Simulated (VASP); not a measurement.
# CuSnF6 (P-1) in VASP: a series of runs

The runs below take CuSnF6 through single point, with LDA+U.

Program: VASP 6.6.1. These are calculated values, not measurements. Logs are shortened: lines on timing, memory, paths and dates and some standing lists are left out, and cuts for length are marked.

## (1) The cell of the first run

The typed cell holds 8 atoms: a = 5.105 Å, b = 5.169 Å, c = 5.435 Å, α = 62.46°, β = 89.83°, γ = 61.62°.

## (2) Single point, LDA+U, collinear spin

INCAR reads:

```
ALGO = Normal
EDIFF = 1E-6
ENCUT = 600
GGA_COMPAT = False
ISIF = 2
ISMEAR = 0
ISPIN = 2
LASPH = True
LCHARG = False
LDAU = True
LDAUJ = 0 0 0
LDAUL = 2 -1 -1
LDAUPRINT = 1
LDAUTYPE = 2
LDAUU = 8 0 0
LMAXMIX = 4
LORBIT = 11
LREAL = False
LWAVE = False
MAGMOM = 0.91 0 0.04 0.04 0 0 0.04 0.04
NBANDS = 48
NELM = 200
PREC = Accurate
SIGMA = 0.05
```

KPOINTS reads:

```
k-points
0
Gamma
  5 5 4
```

POSCAR reads:

```
CuSnF6
1.0
    5.1050003300      0.0000000000      0.0000000000
    2.4568052200      4.5482191900      0.0000000000
    0.0160058800      2.8470902100      4.6294358800
Cu Sn F
1 1 6
Direct
    0.0000000000      0.0000000000      0.0000000000
    0.5000000000      0.0000000000      0.5000000000
    0.2470000000      0.1230000000      0.7480000000
    0.7530000000      0.8770000000      0.2520000000
    0.6100000000      0.5290000000      0.7370000000
    0.3900000000      0.4710000000      0.2630000000
    0.1330000000      0.1140000000      0.2500000000
    0.8670000000      0.8860000000      0.7500000000
```

Potentials or basis: VASP PAW LDA potentials, release 64 (Cu, Sn_d, F).

On the command line:

```bash
$ cat potpaw_LDA.64/Cu/POTCAR potpaw_LDA.64/Sn_d/POTCAR potpaw_LDA.64/F/POTCAR > POTCAR
$ mpirun -np 1 vasp_std > vasp.out
```

OUTCAR:

```text
EDIFF = 1E-6
   ENCUT = 600
   ISIF = 2
   ISMEAR = 0
   ISPIN = 2
   LASPH = True
   LORBIT = 11
   LREAL = False
   NELM = 200
   PREC = Accurate

 ion  position               nearest neighbor table
   1  0.000  0.000  0.000-   7 1.94   8 1.94   3 1.95   4 1.95   5 2.17   6 2.17
   2  0.500  0.000  0.500-   5 1.93   6 1.93   3 1.97   4 1.97   7 1.98   8 1.98
   3  0.247  0.123  0.748-   1 1.95   2 1.97
   4  0.753  0.877  0.252-   1 1.95   2 1.97
   5  0.610  0.529  0.737-   2 1.93   1 2.17
   6  0.390  0.471  0.263-   2 1.93   1 2.17
   7  0.133  0.114  0.250-   1 1.94   2 1.98
   8  0.867  0.886  0.750-   1 1.94   2 1.98

  LATTYP: Found a triclinic cell.
 ALAT       =     5.1693509930
 B/A-ratio  =     2.9779414418
 C/A-ratio  =     1.0181174176
 COS(alpha) =     0.0006039094
 COS(beta)  =     0.5212095832
 COS(gamma) =     0.8142376785

  Lattice vectors:

 A1 = (  -2.4568052200,  -4.5482191900,   0.0000000000)
 A2 = ( -12.6828117600,  -7.3953094000,  -4.6294358800)
 A3 = (   2.6481951100,  -4.5482191900,   0.0000000000)

Analysis of symmetry for initial positions (statically):
=====================================================================
 Subroutine PRICEL returns:
 Original cell was already a primitive cell.

 Routine SETGRP: Setting up the symmetry group for a
 triclinic supercell.

 Subroutine GETGRP returns: Found  2 space group operations
 (whereof  2 operations were pure point group operations)
 out of a pool of  2 trial point group operations.

The static configuration has the point symmetry S_2 .

Analysis of symmetry for dynamics (positions and initial velocities):
=====================================================================
 Subroutine PRICEL returns:
 Original cell was already a primitive cell.

 Routine SETGRP: Setting up the symmetry group for a
 triclinic supercell.

 Subroutine GETGRP returns: Found  2 space group operations
 (whereof  2 operations were pure point group operations)
 out of a pool of  2 trial point group operations.

The dynamic configuration has the point symmetry S_2 .

Analysis of structural, dynamic, and magnetic symmetry:
=====================================================================
 Subroutine PRICEL returns:
 Original cell was already a primitive cell.

 Routine SETGRP: Setting up the symmetry group for a
 triclinic supercell.

 Subroutine GETGRP returns: Found  2 space group operations
 (whereof  2 operations were pure point group operations)
 out of a pool of  2 trial point group operations.

The overall configuration has the point symmetry S_2 .

 Subroutine INISYM returns: Found  2 space group operations
 (whereof  2 operations are pure point group operations),
 and found     1 'primitive' translations

----------------------------------------------------------------------------------------

                                     Primitive cell

  volume of cell :     107.4893

  direct lattice vectors                    reciprocal lattice vectors
     5.105000330  0.000000000  0.000000000     0.195886373 -0.105811669  0.064396622
     2.456805220  4.548219190  0.000000000     0.000000000  0.219866273 -0.135217147
     0.016005880  2.847090210  4.629435880     0.000000000  0.000000000  0.216009040

  length of vectors
     5.105000330  5.169350993  5.434874002     0.231763900  0.258117908  0.216009040

  position of ions in fractional coordinates (direct lattice)
     0.000000000  0.000000000  0.000000000
     0.500000000  0.000000000  0.500000000
[... 108 lines left out ...]
     AMIX     =   0.40;   BMIX     =  1.00
     AMIX_MAG =   1.60;   BMIX_MAG =  1.00
  volume/ion in A,a.u.               =      13.44        90.67
  Fermi-wavevector in a.u.,A,eV,Ry     =   1.398443  2.642674 26.608126  1.955642
  Thomas-Fermi vector in A             =   2.521600
   LORBIT       =     11    0 simple, 1 ext, 2 COOP (PROOUT), +10 PAW based schemes
 LDA+U is selected, type is set to LDAUTYPE =  2
   angular momentum for each species LDAUL =     2   -1   -1
   U (eV)           for each species LDAUU =   8.0  0.0  0.0
   J (eV)           for each species LDAUJ =   0.0  0.0  0.0
   GGA     = CA    functional components
   LHFCALC =     F    Hartree Fock is set to
   AEXX    =    0.0000 exact exchange contribution
   IVDW    =     0    specifies the selected vdW correction
   LEPSILON=     F    determine dielectric tensor
   LRPA    =     F    only Hartree local field effects (RPA)
 spin polarized calculation
 Gauss-broadening in eV      SIGMA  =   0.05
  energy-cutoff  :      600.00
  volume of cell :      107.49
 maximum number of plane-waves:      3603
 NGX is ok and might be reduce to    42

atom =   1  type =  1  l = 2

 onsite density matrix

spin component  1

  0.9933  0.0109 -0.0009  0.0118 -0.0021
  0.0109  0.9991  0.0017  0.0060  0.0012
 -0.0009  0.0017  0.9845 -0.0007 -0.0007
  0.0118  0.0060 -0.0007  1.0108 -0.0147
 -0.0021  0.0012 -0.0007 -0.0147  0.9929

spin component  2

  0.8424 -0.1014 -0.0006 -0.2724  0.1206
 -0.1014  0.9142  0.0020 -0.2068  0.0930
 -0.0006  0.0020  0.9836 -0.0000 -0.0011
 -0.2724 -0.2068 -0.0000  0.4705  0.2181
  0.1206  0.0930 -0.0011  0.2181  0.8916

 occupancies and eigenvectors

  o =  0.1517  v =  0.0000  0.0000  0.0000  0.0000  0.0000  0.4145  0.3096 -0.0008  0.7861 -0.3381      0.0000  0.0000  0.0000  0.0000  0.0000  0.0000  0.0000  0.0000  0.0000  0.0000
  o =  0.9813  v =  0.0000  0.0000  0.0000  0.0000  0.0000 -0.7032  0.2815 -0.2195  0.4431  0.4264      0.0000  0.0000  0.0000  0.0000  0.0000  0.0000  0.0000  0.0000  0.0000  0.0000
  o =  0.9817  v =  0.0000  0.0000  0.0000  0.0000  0.0000  0.1648 -0.3373  0.6874  0.2844  0.5528      0.0000  0.0000  0.0000  0.0000  0.0000  0.0000  0.0000  0.0000  0.0000  0.0000
  o =  0.9822  v =  0.6943 -0.2798  0.2069 -0.4502 -0.4407  0.0000  0.0000  0.0000  0.0000  0.0000      0.0000  0.0000  0.0000  0.0000  0.0000  0.0000  0.0000  0.0000  0.0000  0.0000
  o =  0.9826  v =  0.1835 -0.3357  0.6962  0.2878  0.5349  0.0000  0.0000  0.0000  0.0000  0.0000      0.0000  0.0000  0.0000  0.0000  0.0000  0.0000  0.0000  0.0000  0.0000  0.0000
  o =  0.9858  v =  0.0000  0.0000  0.0000  0.0000  0.0000 -0.4102  0.3781  0.6909 -0.1225 -0.4432      0.0000  0.0000  0.0000  0.0000  0.0000  0.0000  0.0000  0.0000  0.0000  0.0000
  o =  0.9865  v =  0.4197 -0.3762 -0.6860  0.1350  0.4400  0.0000  0.0000  0.0000  0.0000  0.0000      0.0000  0.0000  0.0000  0.0000  0.0000  0.0000  0.0000  0.0000  0.0000  0.0000
  o =  1.0018  v =  0.0000  0.0000  0.0000  0.0000  0.0000  0.3719  0.7538  0.0434 -0.2996  0.4492      0.0000  0.0000  0.0000  0.0000  0.0000  0.0000  0.0000  0.0000  0.0000  0.0000
  o =  1.0030  v =  0.3767  0.7517  0.0452 -0.3026  0.4466  0.0000  0.0000  0.0000  0.0000  0.0000      0.0000  0.0000  0.0000  0.0000  0.0000  0.0000  0.0000  0.0000  0.0000  0.0000
  o =  1.0262  v = -0.4078 -0.3201  0.0012 -0.7776  0.3557  0.0000  0.0000  0.0000  0.0000  0.0000      0.0000  0.0000  0.0000  0.0000  0.0000  0.0000  0.0000  0.0000  0.0000  0.0000

 number of electron      66.9999999 magnetization       0.9999999

 Free energy of the ion-electron system (eV)
  ---------------------------------------------------
  ext. energy  EPLUGINS =         0.00000000
  ---------------------------------------------------
  free energy    TOTEN  =       -38.28403486 eV

  energy without entropy =      -38.28403486  energy(sigma->0) =      -38.28403486

 E-fermi :  -1.2934     XC(G=0): -10.1080

 val. band max:       -1.5133103337   @ k =   0.0000   0.0000   0.0000
 cond. band min:       2.2501427905   @ k =   0.4000   0.4000   0.5000
 fundamental gap:      3.7634531242
 Fermi energy:        -1.2934128216

 spin component 1

 k-point     1 :       0.0000    0.0000    0.0000
  band No.  band energies     occupation
      1     -22.5286      1.00000
      2     -22.4835      1.00000
      3     -22.2831      1.00000
      4     -21.6180      1.00000
      5     -21.5757      1.00000
      6     -21.1375      1.00000
[... 2297 lines left out ...]
     44      13.7826      0.00000
     45      14.3639      0.00000

 [... further k-points ...]

 [bands above 45 left out]

------------------------ aborting loop because EDIFF is reached ----------------------------------------

  FORCE on cell =-STRESS in cart. coord.  units (eV):
  Direction    XX          YY          ZZ          XY          YZ          ZX
  --------------------------------------------------------------------------------------
  -------------------------------------------------------------------------------------
  Total       -2.4519701     -1.6868769     -2.4523629     -0.0980091     -0.5172323     -0.1334566
  in kB      -36.5477386    -25.1436738    -36.5535946     -1.4608709     -7.7095840     -1.9892321
  external PRESSURE =     -32.7483357 kB  Pullay stress =       0.0000000 kB

 VOLUME and BASIS-vectors are now :
 -----------------------------------------------------------------------------
  energy-cutoff  :      600.00
  volume of cell :      107.49
      direct lattice vectors                 reciprocal lattice vectors
     5.105000330  0.000000000  0.000000000     0.195886373 -0.105811669  0.064396622
     2.456805220  4.548219190  0.000000000     0.000000000  0.219866273 -0.135217147
     0.016005880  2.847090210  4.629435880     0.000000000  0.000000000  0.216009040

 POSITION                                       TOTAL-FORCE (eV/Angst)
 -----------------------------------------------------------------------------------
      0.00000      0.00000      0.00000        -0.000000      0.000000      0.000000
      2.56050      1.42355      2.31472        -0.000000     -0.000000      0.000000
      1.57509      2.68905      3.46282        -0.613800      0.275355      0.549270
      6.00272      4.70625      1.16662         0.613800     -0.275355     -0.549270
      4.42550      4.50431      3.41189        -0.015505     -0.639124      0.455276
      3.15231      2.89100      1.21754         0.015505      0.639124     -0.455276
      0.96304      1.23027      1.15736        -0.461171     -0.394532     -0.480243
      6.61477      6.16504      3.47208         0.461171      0.394532      0.480243
 -----------------------------------------------------------------------------------
    total drift:                                0.000000     -0.000000     -0.000000

  FREE ENERGIE OF THE ION-ELECTRON SYSTEM (eV)
  ---------------------------------------------------
  free  energy   TOTEN  =       -38.2840348644 eV

  energy  without entropy=      -38.2840348644  energy(sigma->0) =      -38.28403486

 total charge

# of ion       s       p       d       tot
------------------------------------------
    1        0.274   0.320   9.063   9.657
    2        0.838   1.091  10.466  12.396
    3        1.723   4.354   0.000   6.077
    4        1.723   4.354   0.000   6.077
    5        1.727   4.343   0.000   6.070
    6        1.727   4.343   0.000   6.070
    7        1.723   4.354   0.000   6.077
    8        1.723   4.354   0.000   6.077
--------------------------------------------------
tot         11.458  27.512  19.529  58.499

 magnetization (x)

# of ion       s       p       d       tot
------------------------------------------
    1        0.001   0.002   0.878   0.881
    2        0.002   0.004   0.003   0.009
    3        0.002   0.024   0.000   0.025
    4        0.002   0.024   0.000   0.025
    5       -0.000   0.003   0.000   0.003
    6       -0.000   0.003   0.000   0.003
    7        0.002   0.024   0.000   0.026
    8        0.002   0.024   0.000   0.026
--------------------------------------------------
tot          0.010   0.108   0.881   0.999
```

Wall time 31 min (1 thread of AMD EPYC 9755, shared host); peak memory 0.53 GiB.

What came out:

```
Free energy                                           : -38.2840 eV
Pressure                                              : -3.3 GPa
Largest force                                         : 0.868 eV/Å
Band gap on the k mesh                                : 3.76 eV (least direct gap 3.80 eV)
Net moment                                            : 1.00 μB per cell
Site moments                                          : Cu +0.88; Sn +0.01; F +0.03, +0.00 (each value once) μB
Valence electrons inside the program's atomic spheres : Cu 9.66; Sn 12.40; F 6.08, 6.07 (each value once)
```

Forces in eV/Å, atoms in the order of the input:
```
Cu   0.000  0.000  0.000
Sn   0.000  0.000  0.000
F   -0.614  0.275  0.549
F    0.614 -0.275 -0.549
F   -0.016 -0.639  0.455
F    0.016  0.639 -0.455
F   -0.461 -0.395 -0.480
F    0.461  0.395  0.480
```

Stress tensor (GPa, compression positive):
```
-3.65 -0.15 -0.20
-0.15 -2.51 -0.77
-0.20 -0.77 -3.66
```

Levels at points of the mesh, in eV from the valence-band top:
Spin up:
```tsv
k point	band 30	band 31	band 32	band 33	band 34	band 35	band 36	band 37	band 38	band 39
(0.00, 0.00, 0.00)	-0.67	-0.49	-0.43	-0.31	-0.17	4.49	10.57	10.73	11.37	11.64
(0.00, 0.00, 0.50)	-0.83	-0.53	-0.51	-0.47	-0.37	6.22	8.19	11.83	11.91	12.08
```
Spin down:
| k point | band 30 | band 31 | band 32 | band 33 | band 34 | band 35 | band 36 | band 37 |
| --- | --- | --- | --- | --- | --- | --- | --- | --- |
| (0.00, 0.00, 0.00) | -0.44 | -0.42 | -0.38 | 0.00 | 4.18 | 4.54 | 10.61 | 10.75 |
| (0.00, 0.00, 0.50) | -0.51 | -0.50 | -0.37 | -0.35 | 3.98 | 6.25 | 8.26 | 11.84 |

Eigenvalues of the final occupation matrices:
| site | spin | trace | eigenvalues |
| --- | --- | --- | --- |
| site 1 d | 1 | 4.98 | 0.98 0.98 0.99 1.00 1.03 |
| site 1 d | 2 | 4.10 | 0.15 0.98 0.98 0.99 1.00 |

Caveat: the cell stands under tension; spin-orbit coupling is left out, which moves the levels of the heavy elements; a cell with one magnetic atom can't hold antiferromagnetic order, which such compounds often take.

## (3) Single point, LDA+U, collinear spin

INCAR reads:

```
PREC = Accurate ; ENCUT = 600
EDIFF = 1E-6 ; ISMEAR = 0
SIGMA = 0.05 ; LREAL = F
LASPH = T ; NELM = 200
ALGO = Normal ; ISIF = 2
LWAVE = F ; LCHARG = T
ISPIN = 2 ; MAGMOM = 0.91 0 0.04 0.04 0 0 0.04 0.04
LORBIT = 11 ; LMAXMIX = 4
LDAU = T ; LDAUTYPE = 2
LDAUL = 2 -1 -1 ; LDAUU = 8 0 0
LDAUJ = 0 0 0 ; LDAUPRINT = 1
GGA = CA ; LELF = T
LVHAR = T ; NBANDS = 48
GGA_COMPAT = F
```

KPOINTS reads:

```
regular mesh
0
Gamma
  5 5 4
```

POSCAR is that of step 2.

Potentials or basis: VASP PAW LDA potentials, release 64 (Cu, Sn_d, F).

On the command line:

```bash
$ cat potpaw_LDA.64/Cu/POTCAR potpaw_LDA.64/Sn_d/POTCAR potpaw_LDA.64/F/POTCAR > POTCAR
$ mpirun -np 1 vasp_std > vasp.out
```

Wall time 26 min (1 thread of Oxide Virtual Turin-like, shared host); peak memory 0.53 GiB.

The run converged. Its results:

```
Free energy                                           : -38.2840 eV
Pressure                                              : -3.3 GPa
Largest force                                         : 0.868 eV/Å
Band gap on the k mesh                                : 3.76 eV (least direct gap 3.80 eV)
Net moment                                            : 1.00 μB per cell
Site moments                                          : Cu +0.88; Sn +0.01; F +0.03, +0.00 (each value once) μB
Valence electrons inside the program's atomic spheres : Cu 9.66; Sn 12.40; F 6.08, 6.07 (each value once)
```

Forces on the atoms (eV/Å):
```
Cu   0.000  0.000  0.000
Sn   0.000  0.000  0.000
F   -0.614  0.275  0.549
F    0.614 -0.275 -0.549
F   -0.016 -0.639  0.455
F    0.016  0.639 -0.455
F   -0.461 -0.395 -0.480
F    0.461  0.395  0.480
```

Stress tensor (GPa, compression positive):
```
-3.65 -0.15 -0.20
-0.15 -2.51 -0.77
-0.20 -0.77 -3.66
```

Levels at points of the mesh, in eV from the valence-band top:
Spin up:
| k point | band 31 | band 32 | band 33 | band 34 | band 35 | band 36 | band 37 | band 38 |
| --- | --- | --- | --- | --- | --- | --- | --- | --- |
| (0.00, 0.00, 0.00) | -0.49 | -0.43 | -0.31 | -0.17 | 4.49 | 10.57 | 10.73 | 11.37 |
| (0.00, 0.00, 0.50) | -0.53 | -0.51 | -0.47 | -0.37 | 6.22 | 8.19 | 11.83 | 11.91 |
Spin down:
```
           k point  band 30  band 31  band 32  band 33  band 34  band 35  band 36  band 37
(0.00, 0.00, 0.00)    -0.44    -0.42    -0.38     0.00     4.18     4.54    10.61    10.75
(0.00, 0.00, 0.50)    -0.51    -0.50    -0.37    -0.35     3.98     6.25     8.26    11.84
```

Eigenvalues of the final occupation matrices:
| site | spin | trace | eigenvalues |
| --- | --- | --- | --- |
| site 1 d | 1 | 4.98 | 0.98 0.98 0.99 1.00 1.03 |
| site 1 d | 2 | 4.10 | 0.15 0.98 0.98 0.99 1.00 |

Caveat: the cell stands under tension; spin-orbit coupling is left out, which moves the levels of the heavy elements; a cell with one magnetic atom can't hold antiferromagnetic order, which such compounds often take.
